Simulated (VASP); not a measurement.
# ZnCu2 (P1) in VASP: notebook

Runs on ZnCu2. Level: LDA. Tasks: single point.

Everything below comes from runs of VASP 6.6.1. Logs are shortened: lines on timing, memory, paths and dates and some standing lists are left out, and cuts for length are marked.

### 1 The cell of the first run

The typed cell holds 3 atoms: a = 2.633 Å, b = 2.667 Å, c = 6.523 Å, α = 90.91°, β = 87.33°, γ = 120.41°.

### 2 Single point, LDA

Contents of INCAR:

```
PREC = Accurate ; ENCUT = 520
EDIFF = 1E-6 ; ISMEAR = 1
SIGMA = 0.1 ; LREAL = F
LASPH = T ; NELM = 100
ALGO = Normal ; ISIF = 2
LWAVE = F ; LCHARG = F
GGA = CA ; NBANDS = 24
```

Contents of KPOINTS:

```
Automatic mesh
0
Gamma
  9 8 3
```

Contents of POSCAR:

```
ZnCu2
1.0
    2.6320600000     -0.0193700000      0.0619800000
   -1.3328100000      2.3097100000     -0.0212900000
    0.1509500000      0.0272700000      6.5212800000
Zn Cu
1 2
Direct
    0.9553100000      0.9979800000      0.0302200000
    0.3673512096      0.7276705333      0.6797771535
    0.6582300000      0.3259900000      0.3368000000
```

Potentials or basis: VASP PAW LDA potentials, release 64 (Zn, Cu).

Launch:

```sh
$ cat potpaw_LDA.64/Zn/POTCAR potpaw_LDA.64/Cu/POTCAR > POTCAR
$ mpirun -np 1 vasp_std > vasp.out
```

OUTCAR:

```text
PREC = Accurate
   ENCUT = 520
   EDIFF = 1E-6
   ISMEAR = 1
   LREAL = F
   LASPH = T
   NELM = 100
   ISIF = 2
   GGA = CA

 ion  position               nearest neighbor table
   1  0.955  0.998  0.030-   3 2.42   3 2.52   3 2.62   2 2.70   2 2.73   2 2.82
   2  0.367  0.728  0.680-   3 2.62   1 2.70   3 2.71   1 2.73   1 2.82
   3  0.658  0.326  0.337-   1 2.42   1 2.52   1 2.62   2 2.62   2 2.71

  LATTYP: Found a triclinic cell.
 ALAT       =     2.6335078421
 B/A-ratio  =     1.7468006936
 C/A-ratio  =     2.4769562885
 COS(alpha) =     0.0082275991
 COS(beta)  =     0.0304990206
 COS(gamma) =     0.8661268476

  Lattice vectors:

 A1 = (   1.2992500000,   2.2903400000,   0.0406900000)
 A2 = (  -0.0335600000,   4.6000500000,   0.0194000000)
 A3 = (   0.1509500000,   0.0272700000,   6.5212800000)

Analysis of symmetry for initial positions (statically):
=====================================================================
 Subroutine PRICEL returns:
 Original cell was already a primitive cell.

 Routine SETGRP: Setting up the symmetry group for a
 triclinic supercell.

 Subroutine GETGRP returns: Found  1 space group operations
 (whereof  1 operations were pure point group operations)
 out of a pool of  2 trial point group operations.

The static configuration has the point symmetry C_1 .

Analysis of symmetry for dynamics (positions and initial velocities):
=====================================================================
 Subroutine PRICEL returns:
 Original cell was already a primitive cell.

 Routine SETGRP: Setting up the symmetry group for a
 triclinic supercell.

 Subroutine GETGRP returns: Found  1 space group operations
 (whereof  1 operations were pure point group operations)
 out of a pool of  2 trial point group operations.

The dynamic configuration has the point symmetry C_1 .

 Subroutine INISYM returns: Found  1 space group operations
 (whereof  1 operations are pure point group operations),
 and found     1 'primitive' translations

----------------------------------------------------------------------------------------

                                     Primitive cell

  volume of cell :      39.4542

  direct lattice vectors                    reciprocal lattice vectors
     2.632060000 -0.019370000  0.061980000     0.381780954  0.220215405 -0.009758070
    -1.332810000  2.309710000 -0.021290000     0.003244459  0.434809538 -0.001893341
     0.150950000  0.027270000  6.521280000    -0.003617957 -0.000673465  0.153430691

  length of vectors
     2.632860908  2.666757590  6.523083810     0.440847753  0.434825765  0.153474819

  position of ions in fractional coordinates (direct lattice)
     0.955310000  0.997980000  0.030220000
     0.367351210  0.727670533  0.679777153
     0.658230000  0.325990000  0.336800000

  ion indices of the primitive-cell ions
   primitive index   ion index
                 1           1
                 2           2
                 3           3

----------------------------------------------------------------------------------------

 KPOINTS: Automatic mesh

Automatic generation of k-mesh.
 Grid dimensions read from file:
 generate k-points for:    9    8    3

 Generating k-lattice:

  Cartesian coordinates                     Fractional coordinates (reciprocal lattice)
     0.042420106  0.024468378 -0.001084230     0.111111111  0.000000000  0.000000000
     0.000405557  0.054351192 -0.000236668    -0.000000000  0.125000000 -0.000000000
    -0.001205986 -0.000224488  0.051143564     0.000000000  0.000000000  0.333333333

  Length of vectors
     0.048983084  0.054353221  0.051158273

  Shift w.r.t. Gamma in fractional coordinates (k-lattice)
     0.000000000  0.000000000  0.000000000

 Subroutine IBZKPT returns following result:
 ===========================================

 Found    109 irreducible k-points:

 Following reciprocal coordinates:
            Coordinates               Weight
  0.000000  0.000000  0.000000      1.000000
  0.111111  0.000000  0.000000      2.000000
  0.222222  0.000000 -0.000000      2.000000
  0.333333  0.000000 -0.000000      2.000000
  0.444444  0.000000 -0.000000      2.000000
 -0.000000  0.125000  0.000000      2.000000
[... 16 lines left out ...]
 -0.111111  0.250000  0.000000      2.000000
 -0.000000  0.375000 -0.000000      2.000000
 [... further k-points ...]
   k-points           NKPTS =    109   k-points in BZ     NKDIM =    109   number of bands    NBANDS=     24
   number of dos      NEDOS =    301   number of ions     NIONS =      3
   total plane-waves  NPLWV =  20000
   dimension x,y,z NGX =    20 NGY =   20 NGZ =   50
   dimension x,y,z NGXF=    40 NGYF=   40 NGZF=  100
   ions per type =               1   2
   NGX,Y,Z   is equivalent  to a cutoff of  12.63, 12.47, 12.74 a.u.
   NGXF,Y,Z  is equivalent  to a cutoff of  25.26, 24.94, 25.49 a.u.
 SYSTEM =  unknown system
   PREC   = accura    normal or accurate (medium, high low for compatibility)
   ISTART =      0    job   : 0-new  1-cont  2-samecut
   ICHARG =      2    charge: 1-file 2-atom 10-const
   ISPIN  =      1    spin polarized calculation?
   LNONCOLLINEAR =      F non collinear calculations
   LSORBIT =      F    spin-orbit coupling
   LASPH  =      T    aspherical Exc in radial PAW
   ENCUT  =  520.0 eV  38.22 Ry    6.18 a.u.   4.90  4.96 12.13*2*pi/ulx,y,z
   NELM   =    100;   NELMIN=  2; NELMDL= -5     # of ELM steps
   EDIFF  = 0.1E-05   stopping-criterion for ELM
   LREAL  =      F    real-space projection
   EDIFFG = 0.1E-04   stopping-criterion for IOM
   NSW    =      0    number of steps for IOM
   IBRION =     -1    ionic relax: 0-MD 1-quasi-New 2-CG
   NFREE  =      0    steps in history (QN), initial steepest desc. (CG)
   ISIF   =      2    stress and relaxation
   ISYM   =      2    0-nonsym 1-usesym 2-fastsym
   POTIM  = 0.5000    time-step for ionic-motion
   TEBEG  =    0.0;   TEEND  =   0.0 temperature during run
   PSTRESS=    0.0 pullay stress
   NELECT =      34.0000    total number of electrons
   NUPDOWN=      -1.0000    fix difference up-down
   EMIN   =  10.00;   EMAX   =-10.00  energy-range for DOS
   EFERMI =   0.00;   METHOD = LEGACY
   ISMEAR =     1;   SIGMA  =   0.10  broadening in eV -4-tet -1-fermi 0-gaus
   EFERMI_NEDOS =   21; number of points for ismear=-14 and -15
   IALGO  =     38    algorithm
   IMIX   =      4    mixing-type and parameters
     AMIX     =   0.40;   BMIX     =  1.00
     AMIX_MAG =   1.60;   BMIX_MAG =  1.00
  volume/ion in A,a.u.               =      13.15        88.75
  Fermi-wavevector in a.u.,A,eV,Ry     =   1.557890  2.943986 33.021642  2.427022
  Thomas-Fermi vector in A             =   2.661475
   LORBIT       =      0    0 simple, 1 ext, 2 COOP (PROOUT), +10 PAW based schemes
   GGA     = CA    functional components
   LHFCALC =     F    Hartree Fock is set to
   AEXX    =    0.0000 exact exchange contribution
   IVDW    =     0    specifies the selected vdW correction
   LEPSILON=     F    determine dielectric tensor
   LRPA    =     F    only Hartree local field effects (RPA)
 non-spin polarized calculation
 Methfessel and Paxton  Order N= 1 SIGMA  =   0.10
  energy-cutoff  :      520.00
  volume of cell :       39.45
 maximum number of plane-waves:      1085
   NGX =  9   NGY =  9   NGZ = 25

 number of electron      33.9999997 magnetization

 Free energy of the ion-electron system (eV)
  ---------------------------------------------------
  ext. energy  EPLUGINS =         0.00000000
  ---------------------------------------------------
  free energy    TOTEN  =       -11.05852366 eV

  energy without entropy =      -11.05830171  energy(sigma->0) =      -11.05844967

 E-fermi :   5.3401     XC(G=0): -12.5482

 val. band max:        5.3109062901   @ k =  -0.0000   0.3750  -0.0000
 cond. band min:       5.3544088998   @ k =   0.2222   0.3750   0.3333
 fundamental gap:      0.0435026097
 Fermi energy:         5.3401070354

 k-point     1 :       0.0000    0.0000    0.0000
  band No.  band energies     occupation
      1      -4.6512      2.00000
      2      -2.8812      2.00000
      3      -2.3963      2.00000
      4      -2.3278      2.00000
      5      -1.8771      2.00000
      6      -1.8378      2.00000
[... 16 lines left out ...]
     23      25.0030      0.00000
     24      25.2937      0.00000

 k-point     2 :       0.1111    0.0000    0.0000
  band No.  band energies     occupation
      1      -4.2795      2.00000
      2      -2.7649      2.00000
      3      -2.3786      2.00000
      4      -2.3050      2.00000
      5      -2.0231      2.00000
      6      -1.8936      2.00000
[... 16 lines left out ...]
     23      23.1913      0.00000
     24      23.3439      0.00000

 k-point     3 :       0.2222    0.0000   -0.0000
  band No.  band energies     occupation
      1      -3.3131      2.00000
      2      -2.5488      2.00000
      3      -2.3708      2.00000
      4      -2.2873      2.00000
      5      -2.0681      2.00000
      6      -1.9375      2.00000
[... 16 lines left out ...]
     23      18.8480      0.00000
     24      19.7719      0.00000

 k-point     4 :       0.3333    0.0000   -0.0000
  band No.  band energies     occupation
      1      -3.0024      2.00000
      2      -2.5780      2.00000
      3      -2.2514      2.00000
      4      -1.9978      2.00000
      5      -1.7738      2.00000
      6      -1.1158      2.00000
[... 16 lines left out ...]
     23      16.1559      0.00000
     24      17.0230      0.00000

 k-point     5 :       0.4444    0.0000   -0.0000
  band No.  band energies     occupation
      1      -3.0888      2.00000
      2      -2.7039      2.00000
      3      -2.1333      2.00000
      4      -2.0296      2.00000
      5      -1.5776      2.00000
      6       0.6192      2.00000
[... 451 lines left out ...]
 k-point    22 :      -0.2222    0.2500    0.0000
  band No.  band energies     occupation
      1      -3.2055      2.00000
      2      -2.5495      2.00000
      3      -2.3948      2.00000
      4      -2.3057      2.00000
      5      -1.9865      2.00000
      6      -1.9076      2.00000
[... 16 lines left out ...]
     23      18.5136      0.00000
     24      18.6415      0.00000

 k-point    23 :      -0.1111    0.2500    0.0000
  band No.  band energies     occupation
      1      -3.3632      2.00000
      2      -2.5521      2.00000
      3      -2.5293      2.00000
      4      -2.2983      2.00000
      5      -1.9749      2.00000
      6      -1.9160      2.00000
[... 16 lines left out ...]
     23      19.8040      0.00000
     24      20.1211      0.00000

 k-point    24 :      -0.0000    0.3750   -0.0000
  band No.  band energies     occupation
      1      -3.0516      2.00000
      2      -2.6500      2.00000
      3      -2.2052      2.00000
      4      -1.9787      2.00000
      5      -1.6864      2.00000
      6      -0.4434      2.00000
[... 16 lines left out ...]
     23      15.7964      0.00000
     24      17.1427      0.00000

 [... further k-points ...]

------------------------ aborting loop because EDIFF is reached ----------------------------------------

  FORCE on cell =-STRESS in cart. coord.  units (eV):
  Direction    XX          YY          ZZ          XY          YZ          ZX
  --------------------------------------------------------------------------------------
  -------------------------------------------------------------------------------------
  Total       -2.9430532     -3.1214712     -3.6518522      0.0670858      0.0686015     -0.2610013
  in kB     -119.5132102   -126.7585113   -148.2965303      2.7242608      2.7858090    -10.5988940
  external PRESSURE =    -131.5227506 kB  Pullay stress =       0.0000000 kB

 VOLUME and BASIS-vectors are now :
 -----------------------------------------------------------------------------
  energy-cutoff  :      520.00
  volume of cell :       39.45
      direct lattice vectors                 reciprocal lattice vectors
     2.632060000 -0.019370000  0.061980000     0.381780954  0.220215405 -0.009758070
    -1.332810000  2.309710000 -0.021290000     0.003244459  0.434809538 -0.001893341
     0.150950000  0.027270000  6.521280000    -0.003617957 -0.000673465  0.153430691

 POSITION                                       TOTAL-FORCE (eV/Angst)
 -----------------------------------------------------------------------------------
      1.18888      2.28736      0.23504         0.196699     -0.017867     -0.737987
      0.09966      1.69213      4.44029        -0.025169     -0.074769     -0.150919
      1.34886      0.74938      2.23022        -0.171530      0.092637      0.888907
 -----------------------------------------------------------------------------------
    total drift:                                0.001169      0.000112      0.000190

  FREE ENERGIE OF THE ION-ELECTRON SYSTEM (eV)
  ---------------------------------------------------
  free  energy   TOTEN  =       -11.0585236552 eV

  energy  without entropy=      -11.0583017117  energy(sigma->0) =      -11.05844967
```

It took 2.3 min on 1 thread of Intel Xeon 8259CL, shared host; peak memory 0.21 GiB.

What came out:

```
Free energy            : -11.0585 eV
Pressure               : -13.2 GPa
Largest force          : 0.910 eV/Å
Band gap on the k mesh : zero (bands 17 and 18 overlap by 3.90 eV)
```

Forces in eV/Å, atoms in the order of the input:
```
Zn   0.197 -0.018 -0.738
Cu  -0.025 -0.075 -0.151
Cu  -0.172  0.093  0.889
```

Stress tensor (GPa, compression positive):
```
-11.95   0.27  -1.06
  0.27 -12.68   0.28
 -1.06   0.28 -14.83
```

Caveat: the cell stands under tension.

### 3 Single point, LDA

Contents of INCAR:

```
ALGO = Normal
EDIFF = 1E-6
ENCUT = 520
GGA = CA
ISIF = 2
ISMEAR = 1
LASPH = True
LCHARG = False
LREAL = False
LWAVE = False
NBANDS = 24
NELM = 100
PREC = Accurate
SIGMA = 0.1
```

Contents of KPOINTS:

```
k-points
0
Gamma
  9 8 3
```

Edit POSCAR of step 2 so:

```diff
@@ -9,3 +9,3 @@
     0.9553100000      0.9979800000      0.0302200000
-    0.3673512096      0.7276705333      0.6797771535
+    0.3674487904      0.7276894667      0.6782428465
     0.6582300000      0.3259900000      0.3368000000
```

Potentials or basis: VASP PAW LDA potentials, release 64 (Zn, Cu).

Launch:

```sh
$ cat potpaw_LDA.64/Zn/POTCAR potpaw_LDA.64/Cu/POTCAR > POTCAR
$ mpirun -np 1 vasp_std > vasp.out
```

Wall time 3 min (1 thread of Intel Xeon 8259CL, shared host); peak memory 0.21 GiB.

The run converged. Its results:

* Free energy: -11.0599 eV
* Pressure: -13.2 GPa
* Largest force: 0.899 eV/Å
* Band gap on the k mesh: zero (bands 17 and 18 overlap by 3.90 eV)

Forces in eV/Å, atoms in the order of the input:
```
Zn   0.196 -0.019 -0.750
Cu  -0.026 -0.076 -0.127
Cu  -0.171  0.095  0.878
```

Stress tensor (GPa, compression positive):
```
-11.99   0.26  -1.07
  0.26 -12.67   0.24
 -1.07   0.24 -14.79
```

Levels at points of the mesh, in eV from the Fermi level:
```csv
k point,band 15,band 16,band 17,band 18,band 19,band 20
"(0.00, 0.00, 0.00)",-2.40,-2.25,-1.99,-1.95,6.17,7.11
"(0.00, 0.50, 0.00)",-1.57,-0.67,-0.62,0.62,2.46,4.12
```

Caveat: the cell stands under tension.

### 4 Single point, LDA

Contents of INCAR:

```
SYSTEM = ZnCu2
PREC = Accurate ; ENCUT = 520
EDIFF = 1E-7 ; ISMEAR = 1
SIGMA = 0.1 ; LREAL = .False.
LASPH = .True. ; NELM = 80
ALGO = Normal ; ISIF = 2
LWAVE = .False. ; LCHARG = .False.
GGA = CA ; NBANDS = 24
```

Contents of KPOINTS:

```
Automatic mesh
0
Gamma
  9 8 3
  0 0 0
```

Edit POSCAR of step 3 so:

```diff
@@ -9,3 +9,3 @@
     0.9553100000      0.9979800000      0.0302200000
-    0.3674487904      0.7276894667      0.6782428465
+    0.3672048386      0.7276421332      0.6820786138
     0.6582300000      0.3259900000      0.3368000000
```

Launch:

```sh
$ cat potpaw_LDA.64/Zn/POTCAR potpaw_LDA.64/Cu/POTCAR > POTCAR
$ mpirun -np 1 vasp_std > vasp.out
```

Wall time 3.4 min (1 thread of Intel Xeon 8259CL, shared host); peak memory 0.21 GiB.

The run converged. Its results:

| Quantity | Value |
| --- | --- |
| Free energy | -11.0560 eV |
| Pressure | -13.2 GPa |
| Largest force | 0.925 eV/Å |
| Band gap on the k mesh | zero (bands 17 and 18 overlap by 3.92 eV) |

Forces in eV/Å, atoms in the order of the input:
```
Zn   0.197 -0.015 -0.718
Cu  -0.024 -0.074 -0.186
Cu  -0.173  0.089  0.904
```

Stress tensor (GPa, compression positive):
```
-11.97   0.29  -1.04
  0.29 -12.76   0.33
 -1.04   0.33 -14.95
```

Levels at points of the mesh, in eV from the Fermi level:
| k point | band 14 | band 15 | band 16 | band 17 | band 18 | band 19 | band 20 | band 21 |
| --- | --- | --- | --- | --- | --- | --- | --- | --- |
| (0.00, 0.00, 0.00) | -2.65 | -2.39 | -2.25 | -2.01 | -1.96 | 6.24 | 7.05 | 18.19 |
| (0.00, 0.50, 0.00) | -1.82 | -1.58 | -0.67 | -0.63 | 0.62 | 2.49 | 4.12 | 5.06 |

Caveat: the cell stands under tension.

(Part 1 of 2 ends here.)

The gap in the log of VASP goes by the Fermi energy; the results here count the filled bands.